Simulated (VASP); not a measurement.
# SrTiO3 (Pm-3m) in VASP: further runs

Runs on SrTiO3. Level: r2SCAN. Tasks: single point, relaxation of cell and atoms.

Program: VASP 6.6.1. These are calculated values, not measurements. Logs are shortened: lines on timing, memory, paths and dates and some standing lists are left out, and cuts for length are marked.

### 1 The cell of the first run

It takes space group Pm-3m (No. 221, cubic). Conventional cell: a = 3.908 Å, b = 3.908 Å, c = 3.908 Å, α = 90.00°, β = 90.00°, γ = 90.00°. Sr (site symmetry m-3m) has 12 O at 2.76 Å and 8 Ti at 3.38 Å within 3.6 Å. Ti (site symmetry m-3m) has 6 O at 1.95 Å within 2.6 Å. O (site symmetry 4/mmm) has 2 Ti at 1.95 Å within 2.6 Å.

### 2 Single point, r2SCAN

File POSCAR:

```
SrTiO3
1.0
    3.9075201782      0.0000000000      0.0000000000
    0.0000000000      3.9075201782      0.0000000000
    0.0000000000      0.0000000000      3.9075201782
Sr Ti O
1 1 3
Direct
    0.0000000000      0.0000000000      0.0000000000
    0.5000000000      0.5000000000      0.5000000000
    0.5000000000      0.0000000000      0.5000000000
    0.5000000000      0.5000000000      0.0000000000
    0.0000000000      0.5000000000      0.5000000000
```

File INCAR.step1:

```
SYSTEM = SrTiO3
  PREC = Accurate
  ENCUT = 660
  ISMEAR = 0
  SIGMA = 0.02
  LREAL = .FALSE.
  LASPH = .TRUE.
  NELM = 120
  NBANDS = 28
  GGA = PE
  ALGO = Normal
  EDIFF = 1E-5
  LWAVE = .TRUE.
  LCHARG = .FALSE.
  GGA_COMPAT = .FALSE.
```

File INCAR.step2:

```
SYSTEM = SrTiO3
  PREC = Accurate
  ENCUT = 660
  EDIFF = 1E-6
  ISMEAR = 0
  SIGMA = 0.02
  LREAL = .FALSE.
  LASPH = .TRUE.
  NELM = 120
  ALGO = Normal
  ISIF = 2
  LWAVE = .FALSE.
  LCHARG = .FALSE.
  METAGGA = R2SCAN
  LMIXTAU = .TRUE.
  NBANDS = 28
  ISTART = 1
  GGA_COMPAT = .FALSE.
```

File KPOINTS:

```
regular mesh
0
G
  6 6 6
  0 0 0
```

Potentials or basis: VASP PAW PBE potentials, release 64 (Sr_sv, Ti_sv, O).

Started as:

```console
$ cat potpaw_PBE.64/Sr_sv/POTCAR potpaw_PBE.64/Ti_sv/POTCAR potpaw_PBE.64/O/POTCAR > POTCAR
$ cp INCAR.step1 INCAR
$ mpirun -np 1 vasp_std > vasp.out
$ cp INCAR.step2 INCAR
$ mpirun -np 1 vasp_std > vasp.out
```

OUTCAR:

```text
SYSTEM = SrTiO3
   PREC = Accurate
   ENCUT = 660
   EDIFF = 1E-6
   ISMEAR = 0
   LREAL = .FALSE.
   LASPH = .TRUE.
   NELM = 120
   ISIF = 2
   METAGGA = R2SCAN
   ISTART = 1

 ion  position               nearest neighbor table
   1  0.000  0.000  0.000-   3 2.76   4 2.76   5 2.76   3 2.76   5 2.76   4 2.76   5 2.76   5 2.76
                             3 2.76   4 2.76   3 2.76   4 2.76   2 3.38   2 3.38   2 3.38   2 3.38
   2  0.500  0.500  0.500-   3 1.95   4 1.95   5 1.95   4 1.95   3 1.95   5 1.95   1 3.38   1 3.38
                             1 3.38   1 3.38   1 3.38   1 3.38   1 3.38   1 3.38
   3  0.500  0.000  0.500-   2 1.95   2 1.95   1 2.76   1 2.76   1 2.76   1 2.76
   4  0.500  0.500  0.000-   2 1.95   2 1.95   1 2.76   1 2.76   1 2.76   1 2.76
   5  0.000  0.500  0.500-   2 1.95   2 1.95   1 2.76   1 2.76   1 2.76   1 2.76

  LATTYP: Found a simple cubic cell.
 ALAT       =     3.9075201782

  Lattice vectors:

 A1 = (   3.9075201782,   0.0000000000,   0.0000000000)
 A2 = (   0.0000000000,   3.9075201782,   0.0000000000)
 A3 = (   0.0000000000,   0.0000000000,   3.9075201782)

Analysis of symmetry for initial positions (statically):
=====================================================================
 Subroutine PRICEL returns:
 Original cell was already a primitive cell.

 Routine SETGRP: Setting up the symmetry group for a
 simple cubic supercell.

 Subroutine GETGRP returns: Found 48 space group operations
 (whereof 48 operations were pure point group operations)
 out of a pool of 48 trial point group operations.

The static configuration has the point symmetry O_h .

Analysis of symmetry for dynamics (positions and initial velocities):
=====================================================================
 Subroutine PRICEL returns:
 Original cell was already a primitive cell.

 Routine SETGRP: Setting up the symmetry group for a
 simple cubic supercell.

 Subroutine GETGRP returns: Found 48 space group operations
 (whereof 48 operations were pure point group operations)
 out of a pool of 48 trial point group operations.

The dynamic configuration has the point symmetry O_h .

 Subroutine INISYM returns: Found 48 space group operations
 (whereof 48 operations are pure point group operations),
 and found     1 'primitive' translations

----------------------------------------------------------------------------------------

[... 94 lines left out ...]
   LREAL  =      F    real-space projection
   EDIFFG = 0.1E-04   stopping-criterion for IOM
   NSW    =      0    number of steps for IOM
   IBRION =     -1    ionic relax: 0-MD 1-quasi-New 2-CG
   NFREE  =      0    steps in history (QN), initial steepest desc. (CG)
   ISIF   =      2    stress and relaxation
   ISYM   =      2    0-nonsym 1-usesym 2-fastsym
   POTIM  = 0.5000    time-step for ionic-motion
   TEBEG  =    0.0;   TEEND  =   0.0 temperature during run
   PSTRESS=    0.0 pullay stress
   NELECT =      40.0000    total number of electrons
   NUPDOWN=      -1.0000    fix difference up-down
   EMIN   =  10.00;   EMAX   =-10.00  energy-range for DOS
   EFERMI =   0.00;   METHOD = LEGACY
   ISMEAR =     0;   SIGMA  =   0.02  broadening in eV -4-tet -1-fermi 0-gaus
   EFERMI_NEDOS =   21; number of points for ismear=-14 and -15
   IALGO  =     38    algorithm
   IMIX   =      4    mixing-type and parameters
     AMIX     =   0.40;   BMIX     =  1.00
     AMIX_MAG =   1.60;   BMIX_MAG =  1.00
  volume/ion in A,a.u.               =      11.93        80.52
  Fermi-wavevector in a.u.,A,eV,Ry     =   1.432826  2.707649 27.932648  2.052992
  Thomas-Fermi vector in A             =   2.552412
   LORBIT       =      0    0 simple, 1 ext, 2 COOP (PROOUT), +10 PAW based schemes
   METAGGA = R2SCAN    functional components
   LHFCALC =     F    Hartree Fock is set to
   AEXX    =    0.0000 exact exchange contribution
   IVDW    =     0    specifies the selected vdW correction
   LEPSILON=     F    determine dielectric tensor
   LRPA    =     F    only Hartree local field effects (RPA)
 non-spin polarized calculation
 Gauss-broadening in eV      SIGMA  =   0.02
  energy-cutoff  :      660.00
  volume of cell :       59.66
 maximum number of plane-waves:      2320
 NGX is ok and might be reduce to    36

 number of electron      40.0000010 magnetization

 Free energy of the ion-electron system (eV)
  ---------------------------------------------------
  ext. energy  EPLUGINS =         0.00000000
  ---------------------------------------------------
  free energy    TOTEN  =       -63.34441329 eV

  energy without entropy =      -63.34441329  energy(sigma->0) =      -63.34441329

 E-fermi :   3.9406     XC(G=0): -11.9213

 val. band max:        3.8296500852   @ k =   0.5000   0.5000   0.5000
 cond. band min:       6.1030600515   @ k =   0.0000   0.0000   0.0000
 fundamental gap:      2.2734099663
 Fermi energy:         3.9406104892

 k-point     1 :       0.0000    0.0000    0.0000
  band No.  band energies     occupation
      1     -54.8517      2.00000
      2     -30.0475      2.00000
      3     -30.0475      2.00000
      4     -30.0475      2.00000
      5     -30.0441      2.00000
      6     -14.5799      2.00000
[... 609 lines left out ...]
     27      12.6456      0.00000
     28      12.6456      0.00000

------------------------ aborting loop because EDIFF is reached ----------------------------------------

  FORCE on cell =-STRESS in cart. coord.  units (eV):
  Direction    XX          YY          ZZ          XY          YZ          ZX
  --------------------------------------------------------------------------------------
  -------------------------------------------------------------------------------------
  Total        0.2319787      0.2319787      0.2319787     -0.0000000     -0.0000000      0.0000000
  in kB        6.2295265      6.2295265      6.2295265     -0.0000000     -0.0000000      0.0000000
  external PRESSURE =       6.2295265 kB  Pullay stress =       0.0000000 kB

 VOLUME and BASIS-vectors are now :
 -----------------------------------------------------------------------------
  energy-cutoff  :      660.00
  volume of cell :       59.66
      direct lattice vectors                 reciprocal lattice vectors
     3.907520178  0.000000000  0.000000000     0.255916785  0.000000000  0.000000000
     0.000000000  3.907520178  0.000000000     0.000000000  0.255916785  0.000000000
     0.000000000  0.000000000  3.907520178     0.000000000  0.000000000  0.255916785

 POSITION                                       TOTAL-FORCE (eV/Angst)
 -----------------------------------------------------------------------------------
      0.00000      0.00000      0.00000         0.000000      0.000000      0.000000
      1.95376      1.95376      1.95376         0.000000      0.000000      0.000000
      1.95376      0.00000      1.95376         0.000000      0.000000      0.000000
      1.95376      1.95376      0.00000         0.000000      0.000000      0.000000
      0.00000      1.95376      1.95376         0.000000      0.000000      0.000000
 -----------------------------------------------------------------------------------
    total drift:                                0.000000      0.000000      0.000000

  FREE ENERGIE OF THE ION-ELECTRON SYSTEM (eV)
  ---------------------------------------------------
  free  energy   TOTEN  =       -63.3444132908 eV

  energy  without entropy=      -63.3444132908  energy(sigma->0) =      -63.34441329
```

OUTCAR.step1:

```text
SYSTEM = SrTiO3
   PREC = Accurate
   ENCUT = 660
   ISMEAR = 0
   LREAL = .FALSE.
   LASPH = .TRUE.
[... 848 lines left out ...]
      1.95376      0.00000      1.95376         0.000000      0.000000      0.000000
      1.95376      1.95376      0.00000         0.000000      0.000000      0.000000
      0.00000      1.95376      1.95376         0.000000      0.000000      0.000000
 -----------------------------------------------------------------------------------
    total drift:                                0.000000      0.000000      0.000000

  FREE ENERGIE OF THE ION-ELECTRON SYSTEM (eV)
  ---------------------------------------------------
  free  energy   TOTEN  =       -40.0927173779 eV

  energy  without entropy=      -40.0927173779  energy(sigma->0) =      -40.09271738
```

OSZICAR.step1:

```text
N       E                     dE             d eps       ncg     rms          rms(c)
DAV:   1     0.482267463983E+03    0.48227E+03   -0.24343E+04  1120   0.188E+03
DAV:   2     0.499247169885E+01   -0.47727E+03   -0.45612E+03  1256   0.486E+02
DAV:   3    -0.475982310459E+02   -0.52591E+02   -0.52050E+02  1512   0.151E+02
DAV:   4    -0.503135208583E+02   -0.27153E+01   -0.27097E+01  1712   0.297E+01
DAV:   5    -0.503805507693E+02   -0.67030E-01   -0.67011E-01  1516   0.407E+00    0.266E+01
DAV:   6    -0.401521785063E+02    0.10228E+02   -0.52584E+01  1560   0.646E+01    0.147E+01
DAV:   7    -0.401694159009E+02   -0.17237E-01   -0.76328E+00  1440   0.209E+01    0.109E+01
DAV:   8    -0.401570481412E+02    0.12368E-01   -0.14126E+00  1368   0.124E+01    0.288E+00
DAV:   9    -0.401045938928E+02    0.52454E-01   -0.32530E-01  1452   0.519E+00    0.120E+00
DAV:  10    -0.400980055433E+02    0.65883E-02   -0.92229E-02  1380   0.219E+00    0.675E-01
DAV:  11    -0.400927375291E+02    0.52680E-02   -0.23137E-02  1776   0.140E+00    0.135E-01
DAV:  12    -0.400927100135E+02    0.27516E-04   -0.14153E-03  1376   0.396E-01    0.110E-01
DAV:  13    -0.400927105314E+02   -0.51781E-06   -0.32613E-04  1648   0.142E-01    0.356E-02
DAV:  14    -0.400927173779E+02   -0.68465E-05   -0.78433E-05  1336   0.510E-02
   1 F= -.40092717E+02 E0= -.40092717E+02  d E =-.319659E-94
```

It took 6.2 min on 1 thread of Intel Xeon 8259CL, shared host; peak memory 0.24 GiB.

Results:

```yaml
Free_energy: -63.3444 eV
Pressure: 0.6 GPa
Band_gap_on_the_k_mesh: 2.27 eV (least direct gap 2.66 eV)
```

Levels at points of the mesh, in eV from the valence-band top:
| k point | band 16 | band 17 | band 18 | band 19 | band 20 | band 21 | band 22 | band 23 | band 24 | band 25 |
| --- | --- | --- | --- | --- | --- | --- | --- | --- | --- | --- |
| (0.00, 0.00, 0.00) | -1.21 | -1.21 | -0.38 | -0.38 | -0.38 | 2.27 | 2.27 | 2.27 | 4.59 | 4.59 |
| (0.50, 0.00, 0.00) | -2.36 | -2.36 | -2.00 | -0.77 | -0.77 | 2.44 | 4.17 | 4.17 | 4.60 | 6.92 |
| (0.50, 0.50, 0.00) | -2.85 | -1.79 | -1.60 | -1.60 | -0.09 | 4.18 | 4.18 | 4.66 | 5.63 | 8.56 |
| (0.50, 0.50, 0.50) | -3.79 | -3.79 | 0.00 | 0.00 | 0.00 | 4.87 | 4.87 | 4.87 | 7.63 | 7.63 |

Caveat: the PAW data sets were made with another functional, which shifts forces and pressure a little. A k mesh can miss the band edges.

### 3 Relaxation of cell and atoms, r2SCAN

This run uses another cell than the first one, of 11.98 Å³/atom.

POSCAR: that of step 2 with these lines changed.

```diff
@@ -2,5 +2,5 @@
 1.0
-    3.9075201782      0.0000000000      0.0000000000
-    0.0000000000      3.9075201782      0.0000000000
-    0.0000000000      0.0000000000      3.9075201782
+    3.9127013100      0.0000000000      0.0000000000
+    0.0000000000      3.9127013100      0.0000000000
+    0.0000000000      0.0000000000      3.9127013100
 Sr Ti O
```

File INCAR.step1:

```
PREC = Accurate ; ENCUT = 660
ISMEAR = 0 ; SIGMA = 0.02
LREAL = False ; LASPH = True
NELM = 120 ; GGA = PE
ALGO = Normal ; EDIFF = 1E-5
LWAVE = True ; LCHARG = False
GGA_COMPAT = False ; IBRION = 2
ISIF = 3 ; EDIFFG = -0.005
NELMIN = 4 ; NSW = 100
```

File INCAR.step2:

```
PREC = Accurate ; ENCUT = 660
EDIFF = 1E-7 ; ISMEAR = 0
SIGMA = 0.02 ; LREAL = False
LASPH = True ; NELM = 120
ALGO = Normal ; ISIF = 3
LWAVE = False ; LCHARG = False
METAGGA = R2SCAN ; LMIXTAU = True
IBRION = 2 ; NSW = 100
EDIFFG = -0.002 ; ISTART = 1
GGA_COMPAT = False ; NELMIN = 4
```

File KPOINTS:

```
Automatic mesh
0
Gamma
  6 6 6
```

Potentials or basis: VASP PAW PBE potentials, release 64 (Sr_sv, Ti_sv, O).

Started as:

```console
$ cat potpaw_PBE.64/Sr_sv/POTCAR potpaw_PBE.64/Ti_sv/POTCAR potpaw_PBE.64/O/POTCAR > POTCAR
$ cp INCAR.step1 INCAR
$ mpirun -np 1 vasp_std > vasp.out
$ cp INCAR.step2 INCAR
$ mpirun -np 1 vasp_std > vasp.out
```

Wall time 16 min (1 thread of Intel Xeon 8259CL, shared host); peak memory 0.25 GiB.

It converged, with:

```
Free energy                           : -63.3454 eV
Relaxed volume                        : 11.97 Å³/atom
Relaxed cell                          : a = 3.912 Å, b = 3.912 Å, c = 3.912 Å, α = 90.00°, β = 90.00°, γ = 90.00°
Space group after relaxing (to 0.1 Å) : Pm-3m (No. 221)
Energy gained by relaxing             : 0.0 meV/atom
Ionic steps                           : 3
Pressure after relaxing               : 0.0 GPa
Band gap on the k mesh                : 2.27 eV (least direct gap 2.65 eV)
```

Final structure:
```
Sr Ti O
1.0
     3.91179    0.00000    0.00000
     0.00000    3.91179    0.00000
     0.00000    0.00000    3.91179
Sr Ti O
1 1 3
Direct
  0.00000 0.00000 0.00000
  0.50000 0.50000 0.50000
  0.50000 0.00000 0.50000
  0.50000 0.50000 0.00000
  0.00000 0.50000 0.50000
```

Levels at points of the mesh, in eV from the valence-band top:
```csv
k point,band 16,band 17,band 18,band 19,band 20,band 21,band 22,band 23,band 24
"(0.00, 0.00, 0.00)",-1.20,-1.20,-0.39,-0.39,-0.39,2.27,2.27,2.27,4.56
"(0.50, 0.00, 0.00)",-2.35,-2.35,-1.99,-0.77,-0.77,2.43,4.15,4.15,4.58
"(0.50, 0.50, 0.00)",-2.84,-1.80,-1.60,-1.60,-0.09,4.16,4.16,4.64,5.60
"(0.50, 0.50, 0.50)",-3.78,-3.78,0.00,0.00,0.00,4.85,4.85,4.85,7.62
```

Caveat: the PAW data sets were made with another functional, which shifts forces and pressure a little.
